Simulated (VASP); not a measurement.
# Sb in VASP: notebook

The runs below take Sb through single point, relaxation of cell and atoms, with PBE+D4, PBE+D3(BJ), PBE.

Program: VASP 6.6.1. These are calculated values, not measurements. Logs are shortened: lines on timing, memory, paths and dates and some standing lists are left out, and cuts for length are marked.

## (1) The cell of the first run

The typed cell holds 2 atoms: a = 3.071 Å, b = 4.302 Å, c = 4.330 Å, α = 90.00°, β = 90.02°, γ = 90.00°.

This isn't the form of Sb at room conditions, which is rhombohedral.

## (2) Single point, PBE+D4

INCAR reads:

```
PREC     = Accurate       # precision mode
ENCUT    = 520            # plane-wave cutoff, eV
EDIFF    = 1E-7           # SCF threshold, eV
ISMEAR   = -1             # smearing method
SIGMA    = 0.05           # smearing width, eV
LREAL    = F              # projectors in reciprocal space
LASPH    = T              # aspherical terms in the spheres
NELM     = 100            # most SCF steps
ALGO     = Normal         # electronic algorithm
ISIF     = 2              # what is computed and relaxed
LWAVE    = F              # write WAVECAR
LCHARG   = T              # write CHGCAR
GGA      = PE             # functional
IVDW     = 13             # dispersion correction
LELF     = T              # ELF
LVHAR    = T            
NBANDS   = 12             # bands
```

KPOINTS reads:

```
Automatic mesh
0
Gamma
  9 6 6
```

POSCAR reads:

```
Sb
1.0
    3.0714060811      0.0000000000      0.0130068871
    0.0000000000      4.3022421922      0.0000000000
   -0.0199261172      0.0000000000      4.3297848505
Sb
2
Direct
    0.0008465355      0.2500000000      0.2499441721
    0.9991534645      0.7500000000      0.7500558279
```

Potentials or basis: VASP PAW PBE potentials, release 64 (Sb).

Launch:

```
$ cat potpaw_PBE.64/Sb/POTCAR > POTCAR
$ mpirun -np 1 vasp_std > vasp.out
```

OUTCAR:

```text
PREC = Accurate
   ENCUT = 520
   EDIFF = 1E-7
   ISMEAR = -1
   LREAL = F
   LASPH = T
   NELM = 100
   ISIF = 2
   GGA = PE
   IVDW = 13

 ion  position               nearest neighbor table
   1  0.001  0.250  0.250-   2 3.05   2 3.05   2 3.05   2 3.05
   2  0.999  0.750  0.750-   1 3.05   1 3.05   1 3.05   1 3.05

  LATTYP: Found a simple monoclinic cell.
 ALAT       =     3.0714336220
 B/A-ratio  =     1.4007277128
 C/A-ratio  =     1.4097100033
 COS(beta)  =    -0.0003672647

  Lattice vectors:

 A1 = (   3.0714060811,   0.0000000000,   0.0130068871)
 A2 = (   0.0000000000,   4.3022421922,   0.0000000000)
 A3 = (  -0.0199261172,   0.0000000000,   4.3297848505)

Analysis of symmetry for initial positions (statically):
=====================================================================
 Subroutine PRICEL returns:
 Original cell was already a primitive cell.

 Routine SETGRP: Setting up the symmetry group for a
 simple monoclinic supercell.

 Subroutine GETGRP returns: Found  4 space group operations
 (whereof  2 operations were pure point group operations)
 out of a pool of  4 trial point group operations.

The static configuration has the point symmetry S_2 .
 The point group associated with its full space group is C_2h.

Analysis of symmetry for dynamics (positions and initial velocities):
=====================================================================
 Subroutine PRICEL returns:
 Original cell was already a primitive cell.

 Routine SETGRP: Setting up the symmetry group for a
 simple monoclinic supercell.

 Subroutine GETGRP returns: Found  4 space group operations
 (whereof  2 operations were pure point group operations)
 out of a pool of  4 trial point group operations.

The dynamic configuration has the point symmetry S_2 .
 The point group associated with its full space group is C_2h.

 Subroutine INISYM returns: Found  4 space group operations
 (whereof  2 operations are pure point group operations),
 and found     1 'primitive' translations

----------------------------------------------------------------------------------------

                                     Primitive cell

  volume of cell :      57.2146

  direct lattice vectors                    reciprocal lattice vectors
     3.071406081  0.000000000  0.013006887     0.325577434  0.000000000  0.001498341
     0.000000000  4.302242192  0.000000000     0.000000000  0.232436938  0.000000000
    -0.019926117  0.000000000  4.329784851    -0.000978051  0.000000000  0.230953857

  length of vectors
     3.071433622  4.302242192  4.329830701     0.325580882  0.232436938  0.230955928

  position of ions in fractional coordinates (direct lattice)
     0.000846536  0.250000000  0.249944172
     0.999153464  0.750000000  0.750055828

  ion indices of the primitive-cell ions
   primitive index   ion index
                 1           1
                 2           2

----------------------------------------------------------------------------------------

 KPOINTS: Automatic mesh

Automatic generation of k-mesh.
 Grid dimensions read from file:
 generate k-points for:    9    6    6

 Generating k-lattice:

  Cartesian coordinates                     Fractional coordinates (reciprocal lattice)
     0.036175270  0.000000000  0.000166482     0.111111111  0.000000000  0.000000000
     0.000000000  0.038739490  0.000000000     0.000000000  0.166666667  0.000000000
    -0.000163008  0.000000000  0.038492310     0.000000000  0.000000000  0.166666667

  Length of vectors
     0.036175654  0.038739490  0.038492655

  Shift w.r.t. Gamma in fractional coordinates (k-lattice)
     0.000000000  0.000000000  0.000000000

 Subroutine IBZKPT returns following result:
 ===========================================

 Found    112 irreducible k-points:

 Following reciprocal coordinates:
            Coordinates               Weight
  0.000000  0.000000  0.000000      1.000000
  0.111111  0.000000  0.000000      2.000000
  0.222222  0.000000  0.000000      2.000000
  0.333333  0.000000  0.000000      2.000000
  0.444444  0.000000  0.000000      2.000000
  0.000000  0.166667  0.000000      2.000000
[... 16 lines left out ...]
  0.222222  0.000000  0.166667      2.000000
  0.333333  0.000000  0.166667      2.000000
 [... further k-points ...]
   k-points           NKPTS =    112   k-points in BZ     NKDIM =    112   number of bands    NBANDS=     12
   number of dos      NEDOS =    301   number of ions     NIONS =      2
   total plane-waves  NPLWV =  24576
   dimension x,y,z NGX =    24 NGY =   32 NGZ =   32
   dimension x,y,z NGXF=    48 NGYF=   64 NGZF=   64
   ions per type =               2
   NGX,Y,Z   is equivalent  to a cutoff of  12.99, 12.37, 12.29 a.u.
   NGXF,Y,Z  is equivalent  to a cutoff of  25.98, 24.73, 24.57 a.u.
 SYSTEM =  unknown system
   PREC   = accura    normal or accurate (medium, high low for compatibility)
   ISTART =      0    job   : 0-new  1-cont  2-samecut
   ICHARG =      2    charge: 1-file 2-atom 10-const
   ISPIN  =      1    spin polarized calculation?
   LNONCOLLINEAR =      F non collinear calculations
   LSORBIT =      F    spin-orbit coupling
   LASPH  =      T    aspherical Exc in radial PAW
   ENCUT  =  520.0 eV  38.22 Ry    6.18 a.u.   5.71  8.00  8.05*2*pi/ulx,y,z
   NELM   =    100;   NELMIN=  2; NELMDL= -5     # of ELM steps
   EDIFF  = 0.1E-06   stopping-criterion for ELM
   LREAL  =      F    real-space projection
   EDIFFG = 0.1E-05   stopping-criterion for IOM
   NSW    =      0    number of steps for IOM
   IBRION =     -1    ionic relax: 0-MD 1-quasi-New 2-CG
   NFREE  =      0    steps in history (QN), initial steepest desc. (CG)
   ISIF   =      2    stress and relaxation
   ISYM   =      2    0-nonsym 1-usesym 2-fastsym
   POTIM  = 0.5000    time-step for ionic-motion
   TEBEG  =    0.0;   TEEND  =   0.0 temperature during run
   PSTRESS=    0.0 pullay stress
   NELECT =      10.0000    total number of electrons
   NUPDOWN=      -1.0000    fix difference up-down
   EMIN   =  10.00;   EMAX   =-10.00  energy-range for DOS
   EFERMI =   0.00;   METHOD = LEGACY
   ISMEAR =    -1;   SIGMA  =   0.05  broadening in eV -4-tet -1-fermi 0-gaus
   EFERMI_NEDOS =   21; number of points for ismear=-14 and -15
   IALGO  =     38    algorithm
   IMIX   =      4    mixing-type and parameters
     AMIX     =   0.40;   BMIX     =  1.00
     AMIX_MAG =   1.60;   BMIX_MAG =  1.00
  volume/ion in A,a.u.               =      28.61       193.05
  Fermi-wavevector in a.u.,A,eV,Ry     =   0.915319  1.729702 11.399085  0.837809
  Thomas-Fermi vector in A             =   2.040047
   LORBIT       =      0    0 simple, 1 ext, 2 COOP (PROOUT), +10 PAW based schemes
   GGA     = PE    functional components
   LHFCALC =     F    Hartree Fock is set to
   AEXX    =    0.0000 exact exchange contribution
   IVDW    =    13    specifies the selected vdW correction
   LEPSILON=     F    determine dielectric tensor
   LRPA    =     F    only Hartree local field effects (RPA)
 non-spin polarized calculation
  energy-cutoff  :      520.00
  volume of cell :       57.21
 maximum number of plane-waves:      1584
   NGX = 11   NGY = 15   NGZ = 17

 number of electron      10.0000000 magnetization

 number of electron       9.9999998 magnetization

 Free energy of the ion-electron system (eV)
  ---------------------------------------------------
  ext. energy  EPLUGINS =         0.00000000
  ---------------------------------------------------
  free energy    TOTEN  =        -8.14875775 eV

  energy without entropy =       -8.13684637  energy(sigma->0) =       -8.14280206

 E-fermi :   7.8164     XC(G=0):  -9.8073

 val. band max:        7.7217472690   @ k =   0.0000   0.1667   0.3333
 cond. band min:       7.8374482962   @ k =  -0.1111   0.3333   0.1667
 fundamental gap:      0.1157010271
 Fermi energy:         7.8163869436

 k-point     1 :       0.0000    0.0000    0.0000
  band No.  band energies     occupation
      1      -5.0481      2.00000
      2       0.3446      2.00000
      3       3.9178      2.00000
      4       3.9953      2.00000
      5       9.7071      0.00000
      6      10.9175      0.00000
      7      11.0917      0.00000
      8      11.1210      0.00000
      9      14.5800      0.00000
     10      14.6744      0.00000
     11      15.3217      0.00000
     12      16.1943      0.00000

 k-point     2 :       0.1111    0.0000    0.0000
  band No.  band energies     occupation
      1      -4.8642      2.00000
      2       0.5360      2.00000
      3       4.0889      2.00000
      4       4.1664      2.00000
      5       8.9869      0.00000
      6       9.8788      0.00000
      7      11.2740      0.00000
      8      11.3034      0.00000
      9      13.7131      0.00000
     10      14.8168      0.00000
     11      15.6212      0.00000
     12      17.4729      0.00000

 k-point     3 :       0.2222    0.0000    0.0000
  band No.  band energies     occupation
      1      -4.3260      2.00000
      2       1.1086      2.00000
      3       4.5711      2.00000
      4       4.6486      2.00000
      5       6.1874      2.00000
      6      10.3890      0.00000
      7      10.9701      0.00000
      8      11.7866      0.00000
      9      11.8160      0.00000
     10      15.2382      0.00000
     11      15.8327      0.00000
     12      15.9121      0.00000
[... 286 lines left out ...]
 k-point    23 :       0.2222    0.0000    0.1667
  band No.  band energies     occupation
      1      -4.1148      2.00000
      2       0.3068      2.00000
      3       4.9099      2.00000
      4       5.1561      2.00000
      5       6.3878      2.00000
      6      10.4254      0.00000
      7      10.5089      0.00000
      8      10.7870      0.00000
      9      11.2454      0.00000
     10      15.8922      0.00000
     11      16.1030      0.00000
     12      16.7754      0.00000

 k-point    24 :       0.3333    0.0000    0.1667
  band No.  band energies     occupation
      1      -3.2898      2.00000
      2       1.1932      2.00000
      3       3.9303      2.00000
      4       5.5861      2.00000
      5       5.8397      2.00000
      6       7.9410      0.15294
      7      11.2229      0.00000
      8      11.5588      0.00000
      9      11.9935      0.00000
     10      13.8302      0.00000
     11      14.1001      0.00000
     12      17.3798      0.00000

 [... further k-points ...]

------------------------ aborting loop because EDIFF is reached ----------------------------------------

  DFT-D4 for vdW energy calculation

  Edisp (eV):   -1.07516

  FORCE on cell =-STRESS in cart. coord.  units (eV):
  Direction    XX          YY          ZZ          XY          YZ          ZX
  --------------------------------------------------------------------------------------
  -------------------------------------------------------------------------------------
  Total       0.00742    -0.00083    -0.00224     0.00000     0.00000     0.00206
  in kB       0.20784    -0.02333    -0.06285     0.00000     0.00000     0.05773
  external pressure =        0.04 kB  Pullay stress =        0.00 kB

 VOLUME and BASIS-vectors are now :
 -----------------------------------------------------------------------------
  energy-cutoff  :      520.00
  volume of cell :       57.21
      direct lattice vectors                 reciprocal lattice vectors
     3.071406081  0.000000000  0.013006887     0.325577434  0.000000000  0.001498341
     0.000000000  4.302242192  0.000000000     0.000000000  0.232436938  0.000000000
    -0.019926117  0.000000000  4.329784851    -0.000978051  0.000000000  0.230953857

 POSITION                                       TOTAL-FORCE (eV/Angst)
 -----------------------------------------------------------------------------------
     -0.00238      1.07556      1.08222        -0.001889      0.000000      0.001119
      3.05386      3.22668      3.26058         0.001889     -0.000000     -0.001119
 -----------------------------------------------------------------------------------
    total drift:                               -0.000000      0.000000     -0.000000

  FREE ENERGIE OF THE ION-ELECTRON SYSTEM (eV)
  ---------------------------------------------------
  free  energy   TOTEN  =        -9.2239150572 eV

  energy  without entropy=       -9.2120036713  energy(sigma->0) =       -9.21795936
```

It took 15 s on 1 thread of Intel Xeon 6975P-C (Granite Rapids), shared host; peak memory 0.21 GiB.

What came out:

```yaml
Free_energy: -9.2239 eV
Pressure: 0.0 GPa
Band_gap_on_the_k_mesh: zero (bands 5 and 6 overlap by 8.82 eV)
Dispersion_energy_per_atom: -0.538 eV
```

Forces on the atoms (eV/Å):
```
Sb  -0.002  0.000  0.001
Sb   0.002  0.000 -0.001
```

Levels at points of the mesh, in eV from the Fermi level:
```tsv
k point	band 2	band 3	band 4	band 5	band 6	band 7	band 8	band 9
(0.00, 0.00, 0.00)	-7.47	-3.90	-3.82	1.89	3.10	3.28	3.30	6.76
(0.00, 0.50, 0.00)	-11.00	-1.60	-1.60	-1.08	-1.08	4.89	4.89	8.06
(0.00, 0.00, 0.50)	-11.01	-1.55	-1.55	-1.02	-1.01	4.87	4.88	7.93
(0.00, 0.50, 0.50)	-10.26	-6.02	-6.02	5.27	5.27	5.46	5.46	8.97
```

Caveat: spin-orbit coupling is left out, which moves the levels of the heavy elements.

[end of part 1 of 3]

The gap in the log of VASP goes by the Fermi energy; the results here count the filled bands.